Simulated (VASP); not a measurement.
# Fe (Im-3m) in VASP: notebook

Fe is run at these levels: PBE; tasks: single point.

All numbers are computed with VASP 6.6.1; they aren't measurements. Logs are shortened: lines on timing, memory, paths and dates and some standing lists are left out, and cuts for length are marked.

### 1 The cell of the first run

The structure is cubic, space group Im-3m (No. 229). Conventional cell: a = 2.870 Å, b = 2.870 Å, c = 2.870 Å, α = 90.00°, β = 90.00°, γ = 90.00°. Within 3.3 Å of Fe (site symmetry m-3m) lie 14 Fe at 2.49 to 2.87 Å.

### 2 Single point, PBE, collinear spin, ferromagnetic start

The input, INCAR:

```
PREC = Accurate ; ENCUT = 600
EDIFF = 1E-6 ; ISMEAR = 0
SIGMA = 0.05 ; LREAL = False
LASPH = True ; NELM = 200
ALGO = Normal ; ISIF = 2
LWAVE = False ; LCHARG = False
ISPIN = 2 ; MAGMOM = 2.55
LORBIT = 11 ; LMAXMIX = 4
GGA = PE ; NBANDS = 14
GGA_COMPAT = False
```

The input, KPOINTS:

```
Automatic mesh
0
Gamma
  16 16 16
```

The input, POSCAR:

```
Fe
1.0
   -1.4350019627      1.4350019627      1.4350019627
    1.4350019627     -1.4350019627      1.4350019627
    1.4350019627      1.4350019627     -1.4350019627
Fe
1
Direct
    0.0000000000      0.0000000000      0.0000000000
```

Potentials or basis: VASP PAW PBE potentials, release 64 (Fe).

Run with:

```console
$ cat potpaw_PBE.64/Fe/POTCAR > POTCAR
$ mpirun -np 1 vasp_std > vasp.out
```

OUTCAR:

```text
PREC = Accurate
   ENCUT = 600
   EDIFF = 1E-6
   ISMEAR = 0
   LREAL = False
   LASPH = True
   NELM = 200
   ISIF = 2
   ISPIN = 2
   LORBIT = 11
   GGA = PE

 ion  position               nearest neighbor table
   1  0.000  0.000  0.000-

  LATTYP: Found a body centered cubic cell.
 ALAT       =     2.8700039254

  Lattice vectors:

 A1 = (  -1.4350019627,   1.4350019627,   1.4350019627)
 A2 = (   1.4350019627,  -1.4350019627,   1.4350019627)
 A3 = (   1.4350019627,   1.4350019627,  -1.4350019627)

Analysis of symmetry for initial positions (statically):
=====================================================================
 Subroutine PRICEL returns:
 Original cell was already a primitive cell.

 Routine SETGRP: Setting up the symmetry group for a
 body centered cubic supercell.

 Subroutine GETGRP returns: Found 48 space group operations
 (whereof 48 operations were pure point group operations)
 out of a pool of 48 trial point group operations.

The static configuration has the point symmetry O_h .

Analysis of symmetry for dynamics (positions and initial velocities):
=====================================================================
 Subroutine PRICEL returns:
 Original cell was already a primitive cell.

 Routine SETGRP: Setting up the symmetry group for a
 body centered cubic supercell.

 Subroutine GETGRP returns: Found 48 space group operations
 (whereof 48 operations were pure point group operations)
 out of a pool of 48 trial point group operations.

The dynamic configuration has the point symmetry O_h .

Analysis of structural, dynamic, and magnetic symmetry:
=====================================================================
 Subroutine PRICEL returns:
 Original cell was already a primitive cell.

 Routine SETGRP: Setting up the symmetry group for a
 body centered cubic supercell.

 Subroutine GETGRP returns: Found 48 space group operations
 (whereof 48 operations were pure point group operations)
 out of a pool of 48 trial point group operations.

The overall configuration has the point symmetry O_h .

 Subroutine INISYM returns: Found 48 space group operations
 (whereof 48 operations are pure point group operations),
 and found     1 'primitive' translations

----------------------------------------------------------------------------------------

                                     Primitive cell

  volume of cell :      11.8200

  direct lattice vectors                    reciprocal lattice vectors
    -1.435001963  1.435001963  1.435001963     0.000000000  0.348431579  0.348431579
     1.435001963 -1.435001963  1.435001963     0.348431579  0.000000000  0.348431579
     1.435001963  1.435001963 -1.435001963     0.348431579  0.348431579  0.000000000

  length of vectors
     2.485496308  2.485496308  2.485496308     0.492756665  0.492756665  0.492756665

  position of ions in fractional coordinates (direct lattice)
     0.000000000  0.000000000  0.000000000

  ion indices of the primitive-cell ions
   primitive index   ion index
                 1           1

----------------------------------------------------------------------------------------

 KPOINTS: Automatic mesh

Automatic generation of k-mesh.
 Grid dimensions read from file:
 generate k-points for:   16   16   16

 Generating k-lattice:

  Cartesian coordinates                     Fractional coordinates (reciprocal lattice)
     0.000000000  0.021776974  0.021776974     0.062500000  0.000000000  0.000000000
     0.021776974  0.000000000  0.021776974     0.000000000  0.062500000  0.000000000
     0.021776974  0.021776974  0.000000000     0.000000000  0.000000000  0.062500000

  Length of vectors
     0.030797292  0.030797292  0.030797292

  Shift w.r.t. Gamma in fractional coordinates (k-lattice)
     0.000000000  0.000000000  0.000000000

 Subroutine IBZKPT returns following result:
 ===========================================

 Found    145 irreducible k-points:

 Following reciprocal coordinates:
            Coordinates               Weight
  0.000000  0.000000  0.000000      1.000000
  0.062500  0.000000  0.000000     12.000000
  0.125000  0.000000  0.000000     12.000000
  0.187500  0.000000  0.000000     12.000000
  0.250000  0.000000  0.000000     12.000000
  0.312500  0.000000  0.000000     12.000000
[... 16 lines left out ...]
  0.187500  0.187500  0.000000     24.000000
  0.250000  0.187500  0.000000     48.000000
 [... further k-points ...]
   k-points           NKPTS =    145   k-points in BZ     NKDIM =    145   number of bands    NBANDS=     14
   number of dos      NEDOS =    301   number of ions     NIONS =      1
   total plane-waves  NPLWV =   8000
   dimension x,y,z NGX =    20 NGY =   20 NGZ =   20
   dimension x,y,z NGXF=    40 NGYF=   40 NGZF=   40
   ions per type =               1
   NGX,Y,Z   is equivalent  to a cutoff of  13.38, 13.38, 13.38 a.u.
   NGXF,Y,Z  is equivalent  to a cutoff of  26.75, 26.75, 26.75 a.u.
 SYSTEM =  unknown system
   PREC   = accura    normal or accurate (medium, high low for compatibility)
   ISTART =      0    job   : 0-new  1-cont  2-samecut
   ICHARG =      2    charge: 1-file 2-atom 10-const
   ISPIN  =      2    spin polarized calculation?
   LNONCOLLINEAR =      F non collinear calculations
   LSORBIT =      F    spin-orbit coupling
   LASPH  =      T    aspherical Exc in radial PAW
   ENCUT  =  600.0 eV  44.10 Ry    6.64 a.u.   4.96  4.96  4.96*2*pi/ulx,y,z
   NELM   =    200;   NELMIN=  2; NELMDL= -5     # of ELM steps
   EDIFF  = 0.1E-05   stopping-criterion for ELM
   LREAL  =      F    real-space projection
   EDIFFG = 0.1E-04   stopping-criterion for IOM
   NSW    =      0    number of steps for IOM
   IBRION =     -1    ionic relax: 0-MD 1-quasi-New 2-CG
   NFREE  =      0    steps in history (QN), initial steepest desc. (CG)
   ISIF   =      2    stress and relaxation
   ISYM   =      2    0-nonsym 1-usesym 2-fastsym
   POTIM  = 0.5000    time-step for ionic-motion
   TEBEG  =    0.0;   TEEND  =   0.0 temperature during run
   PSTRESS=    0.0 pullay stress
   NELECT =       8.0000    total number of electrons
   NUPDOWN=      -1.0000    fix difference up-down
   EMIN   =  10.00;   EMAX   =-10.00  energy-range for DOS
   EFERMI =   0.00;   METHOD = LEGACY
   ISMEAR =     0;   SIGMA  =   0.05  broadening in eV -4-tet -1-fermi 0-gaus
   EFERMI_NEDOS =   21; number of points for ismear=-14 and -15
   IALGO  =     38    algorithm
   IMIX   =      4    mixing-type and parameters
     AMIX     =   0.40;   BMIX     =  1.00
     AMIX_MAG =   1.60;   BMIX_MAG =  1.00
  volume/ion in A,a.u.               =      11.82        79.77
  Fermi-wavevector in a.u.,A,eV,Ry     =   1.437360  2.716217 28.109702  2.066005
  Thomas-Fermi vector in A             =   2.556447
   LORBIT       =     11    0 simple, 1 ext, 2 COOP (PROOUT), +10 PAW based schemes
   GGA     = PE    functional components
   LHFCALC =     F    Hartree Fock is set to
   AEXX    =    0.0000 exact exchange contribution
   IVDW    =     0    specifies the selected vdW correction
   LEPSILON=     F    determine dielectric tensor
   LRPA    =     F    only Hartree local field effects (RPA)
 spin polarized calculation
 Gauss-broadening in eV      SIGMA  =   0.05
  energy-cutoff  :      600.00
  volume of cell :       11.82
 maximum number of plane-waves:       420
   NGX =  9   NGY =  9   NGZ =  9

 number of electron       7.9999997 magnetization       2.2738400

 Free energy of the ion-electron system (eV)
  ---------------------------------------------------
  ext. energy  EPLUGINS =         0.00000000
  ---------------------------------------------------
  free energy    TOTEN  =        -8.23158702 eV

  energy without entropy =       -8.23039303  energy(sigma->0) =       -8.23099002

 E-fermi :   5.4002     XC(G=0): -12.8920

 val. band max:        5.3936014488   @ k =  -0.4375   0.4375   0.3125
 cond. band min:       5.4013461590   @ k =   0.1875   0.1250   0.0625
 fundamental gap:      0.0077447102
 Fermi energy:         5.4002003853

 spin component 1

 k-point     1 :       0.0000    0.0000    0.0000
  band No.  band energies     occupation
      1      -2.7762      1.00000
      2       3.1743      1.00000
      3       3.1743      1.00000
      4       3.1743      1.00000
      5       4.3224      1.00000
      6       4.3224      1.00000
      7      30.0604      0.00000
      8      30.0604      0.00000
      9      30.0604      0.00000
     10      34.8945      0.00000
     11      34.8945      0.00000
     12      36.9667      0.00000
     13      36.9667      0.00000
     14      36.9667      0.00000
[... 375 lines left out ...]
 k-point    24 :       0.2500    0.1875    0.0000
  band No.  band energies     occupation
      1       1.1467      1.00000
      2       2.3325      1.00000
      3       2.8109      1.00000
      4       4.1952      1.00000
      5       4.6306      1.00000
      6       6.3405      0.00000
      7      17.2354      0.00000
      8      19.2774      0.00000
      9      25.1731      0.00000
     10      30.8331      0.00000
     11      34.5394      0.00000
     12      38.4865      0.00000
     13      42.2889      0.00000
     14      44.5414      0.00000

 [... further k-points ...]

 spin component 2

 k-point     1 :       0.0000    0.0000    0.0000
  band No.  band energies     occupation
      1      -2.6162      1.00000
      2       5.1821      1.00000
      3       5.1823      1.00000
      4       5.1823      1.00000
      5       7.1288      0.00000
      6       7.1290      0.00000
      7      29.7848      0.00000
      8      29.7848      0.00000
      9      29.7848      0.00000
     10      35.0627      0.00000
     11      35.0627      0.00000
     12      37.6425      0.00000
     13      37.6425      0.00000
     14      37.6425      0.00000
[... 375 lines left out ...]
 k-point    24 :       0.2500    0.1875    0.0000
  band No.  band energies     occupation
      1       1.8984      1.00000
      2       4.1247      1.00000
      3       4.4058      1.00000
      4       6.7525      0.00000
      5       7.3602      0.00000
      6       8.2972      0.00000
      7      18.0525      0.00000
      8      19.9257      0.00000
      9      25.6864      0.00000
     10      30.9860      0.00000
     11      34.8707      0.00000
     12      38.8966      0.00000
     13      42.6338      0.00000
     14      45.1433      0.00000

 [... further k-points ...]

------------------------ aborting loop because EDIFF is reached ----------------------------------------

  FORCE on cell =-STRESS in cart. coord.  units (eV):
  Direction    XX          YY          ZZ          XY          YZ          ZX
  --------------------------------------------------------------------------------------
  -------------------------------------------------------------------------------------
  Total       -0.4939871     -0.4939871     -0.4939871     -0.0000000      0.0000000     -0.0000000
  in kB      -66.9589665    -66.9589665    -66.9589665     -0.0000000      0.0000000     -0.0000000
  external PRESSURE =     -66.9589665 kB  Pullay stress =       0.0000000 kB

 VOLUME and BASIS-vectors are now :
 -----------------------------------------------------------------------------
  energy-cutoff  :      600.00
  volume of cell :       11.82
      direct lattice vectors                 reciprocal lattice vectors
    -1.435001963  1.435001963  1.435001963     0.000000000  0.348431579  0.348431579
     1.435001963 -1.435001963  1.435001963     0.348431579  0.000000000  0.348431579
     1.435001963  1.435001963 -1.435001963     0.348431579  0.348431579  0.000000000

 POSITION                                       TOTAL-FORCE (eV/Angst)
 -----------------------------------------------------------------------------------
      0.00000      0.00000      0.00000        -0.000000      0.000000      0.000000
 -----------------------------------------------------------------------------------
    total drift:                                0.000000     -0.000000      0.000000

  FREE ENERGIE OF THE ION-ELECTRON SYSTEM (eV)
  ---------------------------------------------------
  free  energy   TOTEN  =        -8.2315870175 eV

  energy  without entropy=       -8.2303930303  energy(sigma->0) =       -8.23099002

 total charge

# of ion       s       p       d       tot
------------------------------------------
    1        0.470   0.506   6.213   7.189

 magnetization (x)

# of ion       s       p       d       tot
------------------------------------------
    1       -0.014  -0.055   2.347   2.278
```

It took 47 s on 1 thread of Intel Xeon 8481C, shared host; peak memory 0.17 GiB.

What came out:

```yaml
Free_energy: -8.2316 eV
Pressure: -6.7 GPa
Net_moment: 2.27 μB per cell
Site_moments: Fe +2.28 μB
Valence_electrons_inside_the_program's_atomic_spheres: Fe 7.19
```

Caveat: the cell stands under tension.

### 3 Single point, PBE, collinear spin, ferromagnetic start

The input, INCAR:

```
SYSTEM = Fe
PREC = Accurate ; ENCUT = 600
EDIFF = 1E-6 ; ISMEAR = 0
SIGMA = 0.05 ; LREAL = .FALSE.
LASPH = .TRUE. ; NELM = 200
ALGO = Normal ; ISIF = 2
LWAVE = .FALSE. ; LCHARG = .FALSE.
ISPIN = 2 ; MAGMOM = 2.55
LORBIT = 11 ; LMAXMIX = 4
GGA = PE ; NBANDS = 14
GGA_COMPAT = .FALSE.
```

The input, KPOINTS:

```
regular mesh
0
G
  16 16 16
  0 0 0
```

POSCAR is that of step 2.

Potentials or basis: VASP PAW PBE potentials, release 64 (Fe).

Run with:

```console
$ cat potpaw_PBE.64/Fe/POTCAR > POTCAR
$ mpirun -np 1 vasp_std > vasp.out
```

Run time: 48 s. Hardware: 1 thread of Intel Xeon 8481C, shared host; peak memory 0.17 GiB.

It converged, with:

```yaml
Free_energy: -8.2316 eV
Pressure: -6.7 GPa
Net_moment: 2.27 μB per cell
Site_moments: Fe +2.28 μB
Valence_electrons_inside_the_program's_atomic_spheres: Fe 7.19
```

Levels at points of the mesh, in eV from the Fermi level:
Spin up:
| k point | band 2 | band 3 | band 4 | band 5 | band 6 | band 7 | band 8 | band 9 |
| --- | --- | --- | --- | --- | --- | --- | --- | --- |
| (0.00, 0.00, 0.00) | -2.23 | -2.23 | -2.23 | -1.08 | -1.08 | 24.66 | 24.66 | 24.66 |
| (0.50, 0.00, 0.00) | -3.24 | -1.02 | -0.90 | 0.30 | 0.56 | 7.02 | 18.06 | 19.62 |
| (0.50, 0.50, 0.50) | -4.60 | 0.05 | 0.05 | 0.05 | 9.68 | 9.68 | 9.68 | 15.27 |
Spin down:
```csv
k point,band 1,band 2,band 3,band 4,band 5,band 6,band 7,band 8
"(0.00, 0.00, 0.00)",-8.02,-0.22,-0.22,-0.22,1.73,1.73,24.38,24.38
"(0.50, 0.00, 0.00)",-3.37,-1.44,0.65,1.59,1.97,2.63,8.43,18.09
"(0.50, 0.50, 0.50)",-2.73,-2.73,2.34,2.34,2.34,9.95,9.95,9.95
```

Caveat: the cell stands under tension.
